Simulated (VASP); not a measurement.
# ZrBiF6 (Fm-3m) in VASP: single point with PBE

Aim: the single point of ZrBiF6 with PBE.

Everything below comes from runs of VASP 6.6.1. Logs are shortened: lines on timing, memory, paths and dates and some standing lists are left out, and cuts for length are marked.

## (1) The cell of the first run

The structure is cubic, space group Fm-3m (No. 225). The conventional cell has a = 8.500 Å, b = 8.500 Å, c = 8.500 Å, α = 90.00°, β = 90.00°, γ = 90.00°. Within 2.8 Å of Zr (site symmetry m-3m) lie 6 F at 2.08 Å. Bi (site symmetry m-3m) has 6 F at 2.17 Å within 2.9 Å. F (site symmetry 4mm) has 1 Zr at 2.08 Å and 1 Bi at 2.17 Å within 2.8 Å.

## (2) Single point, PBE

File INCAR:

```
SYSTEM = ZrBiF6
PREC     = Accurate       ! precision mode
ENCUT    = 520            ! plane-wave cutoff, eV
EDIFF    = 1E-6           ! SCF threshold, eV
ISMEAR   = 0              ! smearing method
SIGMA    = 0.1            ! smearing width, eV
LREAL    = .FALSE.        ! projectors in reciprocal space
LASPH    = .TRUE.         ! aspherical terms in the spheres
NELM     = 60             ! most SCF steps
ALGO     = Normal         ! electronic algorithm
ISIF     = 2              ! what is computed and relaxed
LWAVE    = .FALSE.        ! write WAVECAR
LCHARG   = .FALSE.        ! write CHGCAR
GGA      = PE             ! functional
NBANDS   = 44             ! bands
```

File KPOINTS:

```
regular mesh
0
G
  4 4 4
  0 0 0
```

File POSCAR:

```
ZrBiF6
1.0
    0.0000000000      4.2500000000      4.2500000000
    4.2500000000      0.0000000000      4.2500000000
    4.2500000000      4.2500000000      0.0000000000
Zr Bi F
1 1 6
Direct
    0.5000000000      0.5000000000      0.5000000000
    0.0000000000      0.0000000000      0.0000000000
    0.7448575600      0.2551424400      0.2551424400
    0.2551424400      0.7448575600      0.2551424400
    0.2551424400      0.2551424400      0.7448575600
    0.2551424400      0.7448575600      0.7448575600
    0.7448575600      0.2551424400      0.7448575600
    0.7448575600      0.7448575600      0.2551424400
```

Potentials or basis: VASP PAW PBE potentials, release 64 (Zr_sv, Bi_d, F).

Launch:

```bash
$ cat potpaw_PBE.64/Zr_sv/POTCAR potpaw_PBE.64/Bi_d/POTCAR potpaw_PBE.64/F/POTCAR > POTCAR
$ mpirun -np 1 vasp_std > vasp.out
```

OUTCAR:

```text
SYSTEM = ZrBiF6
   PREC = Accurate
   ENCUT = 520
   EDIFF = 1E-6
   ISMEAR = 0
   LREAL = .FALSE.
   LASPH = .TRUE.
   NELM = 60
   ISIF = 2
   GGA = PE

 ion  position               nearest neighbor table
   1  0.500  0.500  0.500-   3 2.08   4 2.08   5 2.08   6 2.08   7 2.08   8 2.08
   2  0.000  0.000  0.000-   3 2.17   4 2.17   5 2.17   6 2.17   7 2.17   8 2.17
   3  0.745  0.255  0.255-   1 2.08   2 2.17
   4  0.255  0.745  0.255-   1 2.08   2 2.17
   5  0.255  0.255  0.745-   1 2.08   2 2.17
   6  0.255  0.745  0.745-   1 2.08   2 2.17
   7  0.745  0.255  0.745-   1 2.08   2 2.17
   8  0.745  0.745  0.255-   1 2.08   2 2.17

  LATTYP: Found a face centered cubic cell.
 ALAT       =     8.5000000000

  Lattice vectors:

 A1 = (   0.0000000000,   4.2500000000,   4.2500000000)
 A2 = (   4.2500000000,   0.0000000000,   4.2500000000)
 A3 = (   4.2500000000,   4.2500000000,   0.0000000000)

Analysis of symmetry for initial positions (statically):
=====================================================================
 Subroutine PRICEL returns:
 Original cell was already a primitive cell.

 Routine SETGRP: Setting up the symmetry group for a
 face centered cubic supercell.

 Subroutine GETGRP returns: Found 48 space group operations
 (whereof 48 operations were pure point group operations)
 out of a pool of 48 trial point group operations.

The static configuration has the point symmetry O_h .

Analysis of symmetry for dynamics (positions and initial velocities):
=====================================================================
 Subroutine PRICEL returns:
 Original cell was already a primitive cell.

 Routine SETGRP: Setting up the symmetry group for a
 face centered cubic supercell.

 Subroutine GETGRP returns: Found 48 space group operations
 (whereof 48 operations were pure point group operations)
 out of a pool of 48 trial point group operations.

The dynamic configuration has the point symmetry O_h .

 Subroutine INISYM returns: Found 48 space group operations
 (whereof 48 operations are pure point group operations),
 and found     1 'primitive' translations

----------------------------------------------------------------------------------------

                                     Primitive cell

  volume of cell :     153.5312

  direct lattice vectors                    reciprocal lattice vectors
     0.000000000  4.250000000  4.250000000    -0.117647059  0.117647059  0.117647059
     4.250000000  0.000000000  4.250000000     0.117647059 -0.117647059  0.117647059
     4.250000000  4.250000000  0.000000000     0.117647059  0.117647059 -0.117647059

  length of vectors
     6.010407640  6.010407640  6.010407640     0.203770683  0.203770683  0.203770683

  position of ions in fractional coordinates (direct lattice)
     0.500000000  0.500000000  0.500000000
     0.000000000  0.000000000  0.000000000
     0.744857560  0.255142440  0.255142440
     0.255142440  0.744857560  0.255142440
     0.255142440  0.255142440  0.744857560
     0.255142440  0.744857560  0.744857560
     0.744857560  0.255142440  0.744857560
     0.744857560  0.744857560  0.255142440

  ion indices of the primitive-cell ions
   primitive index   ion index
                 1           1
                 2           2
                 3           3
                 4           4
                 5           5
                 6           6
                 7           7
                 8           8

----------------------------------------------------------------------------------------

 KPOINTS: regular mesh

Automatic generation of k-mesh.
 Grid dimensions read from file:
 generate k-points for:    4    4    4

 Generating k-lattice:

  Cartesian coordinates                     Fractional coordinates (reciprocal lattice)
    -0.029411765  0.029411765  0.029411765     0.250000000  0.000000000  0.000000000
     0.029411765 -0.029411765  0.029411765     0.000000000  0.250000000  0.000000000
     0.029411765  0.029411765 -0.029411765     0.000000000  0.000000000  0.250000000

  Length of vectors
     0.050942671  0.050942671  0.050942671

  Shift w.r.t. Gamma in fractional coordinates (k-lattice)
     0.000000000  0.000000000  0.000000000

 Subroutine IBZKPT returns following result:
 ===========================================

 Found      8 irreducible k-points:

 Following reciprocal coordinates:
            Coordinates               Weight
  0.000000  0.000000  0.000000      1.000000
  0.250000  0.000000  0.000000      8.000000
  0.500000  0.000000  0.000000      4.000000
  0.250000  0.250000  0.000000      6.000000
  0.500000  0.250000  0.000000     24.000000
 -0.250000  0.250000  0.000000     12.000000
  0.500000  0.500000  0.000000      3.000000
 -0.250000  0.500000  0.250000      6.000000
   k-points           NKPTS =      8   k-points in BZ     NKDIM =      8   number of bands    NBANDS=     44
   number of dos      NEDOS =    301   number of ions     NIONS =      8
   total plane-waves  NPLWV = 110592
   dimension x,y,z NGX =    48 NGY =   48 NGZ =   48
   dimension x,y,z NGXF=    96 NGYF=   96 NGZF=   96
   ions per type =               1   1   6
   NGX,Y,Z   is equivalent  to a cutoff of  13.28, 13.28, 13.28 a.u.
   NGXF,Y,Z  is equivalent  to a cutoff of  26.55, 26.55, 26.55 a.u.
 SYSTEM =  ZrBiF6
   PREC   = accura    normal or accurate (medium, high low for compatibility)
   ISTART =      0    job   : 0-new  1-cont  2-samecut
   ICHARG =      2    charge: 1-file 2-atom 10-const
   ISPIN  =      1    spin polarized calculation?
   LNONCOLLINEAR =      F non collinear calculations
   LSORBIT =      F    spin-orbit coupling
   LASPH  =      T    aspherical Exc in radial PAW
   ENCUT  =  520.0 eV  38.22 Ry    6.18 a.u.  11.18 11.18 11.18*2*pi/ulx,y,z
   NELM   =     60;   NELMIN=  2; NELMDL= -5     # of ELM steps
   EDIFF  = 0.1E-05   stopping-criterion for ELM
   LREAL  =      F    real-space projection
   EDIFFG = 0.1E-04   stopping-criterion for IOM
   NSW    =      0    number of steps for IOM
   IBRION =     -1    ionic relax: 0-MD 1-quasi-New 2-CG
   NFREE  =      0    steps in history (QN), initial steepest desc. (CG)
   ISIF   =      2    stress and relaxation
   ISYM   =      2    0-nonsym 1-usesym 2-fastsym
   POTIM  = 0.5000    time-step for ionic-motion
   TEBEG  =    0.0;   TEEND  =   0.0 temperature during run
   PSTRESS=    0.0 pullay stress
   NELECT =      69.0000    total number of electrons
   NUPDOWN=      -1.0000    fix difference up-down
   EMIN   =  10.00;   EMAX   =-10.00  energy-range for DOS
   EFERMI =   0.00;   METHOD = LEGACY
   ISMEAR =     0;   SIGMA  =   0.10  broadening in eV -4-tet -1-fermi 0-gaus
   EFERMI_NEDOS =   21; number of points for ismear=-14 and -15
   IALGO  =     38    algorithm
   IMIX   =      4    mixing-type and parameters
     AMIX     =   0.40;   BMIX     =  1.00
     AMIX_MAG =   1.60;   BMIX_MAG =  1.00
  volume/ion in A,a.u.               =      19.19       129.51
  Fermi-wavevector in a.u.,A,eV,Ry     =   1.253985  2.369688 21.394860  1.572478
  Thomas-Fermi vector in A             =   2.387811
   LORBIT       =      0    0 simple, 1 ext, 2 COOP (PROOUT), +10 PAW based schemes
   GGA     = PE    functional components
   LHFCALC =     F    Hartree Fock is set to
   AEXX    =    0.0000 exact exchange contribution
   IVDW    =     0    specifies the selected vdW correction
   LEPSILON=     F    determine dielectric tensor
   LRPA    =     F    only Hartree local field effects (RPA)
 non-spin polarized calculation
 Gauss-broadening in eV      SIGMA  =   0.10
  energy-cutoff  :      520.00
  volume of cell :      153.53
 maximum number of plane-waves:      4156
 NGX is ok and might be reduce to    48

 number of electron      69.0000013 magnetization

 Free energy of the ion-electron system (eV)
  ---------------------------------------------------
  ext. energy  EPLUGINS =         0.00000000
  ---------------------------------------------------
  free energy    TOTEN  =       -45.26249121 eV

  energy without entropy =      -45.21311749  energy(sigma->0) =      -45.23780435

 E-fermi :   5.0873     XC(G=0):  -7.9396

 val. band max:        5.0573681117   @ k =   0.2500   0.0000   0.0000
 cond. band min:       5.1080428724   @ k =   0.5000   0.2500   0.0000
 fundamental gap:      0.0506747608
 Fermi energy:         5.0872653991

 k-point     1 :       0.0000    0.0000    0.0000
  band No.  band energies     occupation
      1     -46.9243      2.00000
      2     -25.5715      2.00000
      3     -25.5715      2.00000
      4     -25.5715      2.00000
      5     -22.8256      2.00000
      6     -22.8256      2.00000
[... 36 lines left out ...]
     43       8.6117      0.00000
     44       8.9694      0.00000

 k-point     2 :       0.2500    0.0000    0.0000
  band No.  band energies     occupation
      1     -46.9243      2.00000
      2     -25.5825      2.00000
      3     -25.5794      2.00000
      4     -25.5794      2.00000
      5     -22.6758      2.00000
      6     -22.6758      2.00000
[... 36 lines left out ...]
     43       9.1117      0.00000
     44       9.1117      0.00000

 k-point     3 :       0.5000    0.0000    0.0000
  band No.  band energies     occupation
      1     -46.9243      2.00000
      2     -25.5932      2.00000
      3     -25.5871      2.00000
      4     -25.5871      2.00000
      5     -22.3198      2.00000
      6     -22.3198      2.00000
[... 224 lines left out ...]
     43       8.9162      0.00000
     44       9.0649      0.00000

 k-point     8 :      -0.2500    0.5000    0.2500
  band No.  band energies     occupation
      1     -46.9243      2.00000
      2     -25.5892      2.00000
      3     -25.5737      2.00000
      4     -25.5737      2.00000
      5     -22.8356      2.00000
      6     -22.6730      2.00000
[... 36 lines left out ...]
     43       9.1866      0.00000
     44       9.1867      0.00000

------------------------ aborting loop because EDIFF is reached ----------------------------------------

  FORCE on cell =-STRESS in cart. coord.  units (eV):
  Direction    XX          YY          ZZ          XY          YZ          ZX
  --------------------------------------------------------------------------------------
  -------------------------------------------------------------------------------------
  Total       10.3062129     10.3062129     10.3062129      0.0000000      0.0000000      0.0000000
  in kB      107.5506166    107.5506166    107.5506166      0.0000000      0.0000000      0.0000000
  external PRESSURE =     107.5506166 kB  Pullay stress =       0.0000000 kB

 VOLUME and BASIS-vectors are now :
 -----------------------------------------------------------------------------
  energy-cutoff  :      520.00
  volume of cell :      153.53
      direct lattice vectors                 reciprocal lattice vectors
     0.000000000  4.250000000  4.250000000    -0.117647059  0.117647059  0.117647059
     4.250000000  0.000000000  4.250000000     0.117647059 -0.117647059  0.117647059
     4.250000000  4.250000000  0.000000000     0.117647059  0.117647059 -0.117647059

 POSITION                                       TOTAL-FORCE (eV/Angst)
 -----------------------------------------------------------------------------------
      4.25000      4.25000      4.25000        -0.000000      0.000000     -0.000000
      0.00000      0.00000      0.00000         0.000000      0.000000     -0.000000
      2.16871      4.25000      4.25000         1.478862      0.000000      0.000000
      4.25000      2.16871      4.25000         0.000000      1.478862      0.000000
      4.25000      4.25000      2.16871         0.000000      0.000000      1.478862
      6.33129      4.25000      4.25000        -1.478862      0.000000      0.000000
      4.25000      6.33129      4.25000         0.000000     -1.478862      0.000000
      4.25000      4.25000      6.33129         0.000000      0.000000     -1.478862
 -----------------------------------------------------------------------------------
    total drift:                               -0.000000     -0.000000     -0.000000

  FREE ENERGIE OF THE ION-ELECTRON SYSTEM (eV)
  ---------------------------------------------------
  free  energy   TOTEN  =       -45.2624912052 eV

  energy  without entropy=      -45.2131174934  energy(sigma->0) =      -45.23780435
```

Wall time 44 s (1 thread of Intel Xeon 8481C, shared host); peak memory 0.34 GiB.

What came out:

| Item | Value |
| --- | --- |
| Free energy | -45.2625 eV |
| Pressure | 10.8 GPa |
| Largest force | 1.479 eV/Å |
| Band gap on the k mesh | zero (an odd number of electrons rules out a gap without spin polarisation) |

Forces on the atoms (eV/Å):
```
Zr   0.000  0.000  0.000
Bi   0.000  0.000  0.000
F    1.479  0.000  0.000
F    0.000  1.479  0.000
F    0.000  0.000  1.479
F   -1.479  0.000  0.000
F    0.000 -1.479  0.000
F    0.000  0.000 -1.479
```

Caveat: the cell stands under pressure; spin-orbit coupling is left out, which moves the levels of the heavy elements; an odd number of electrons without spin polarisation forces a metal; a magnetic or distorted state may lie lower.

The gap in the log of VASP goes by the Fermi energy; the results here count the filled bands.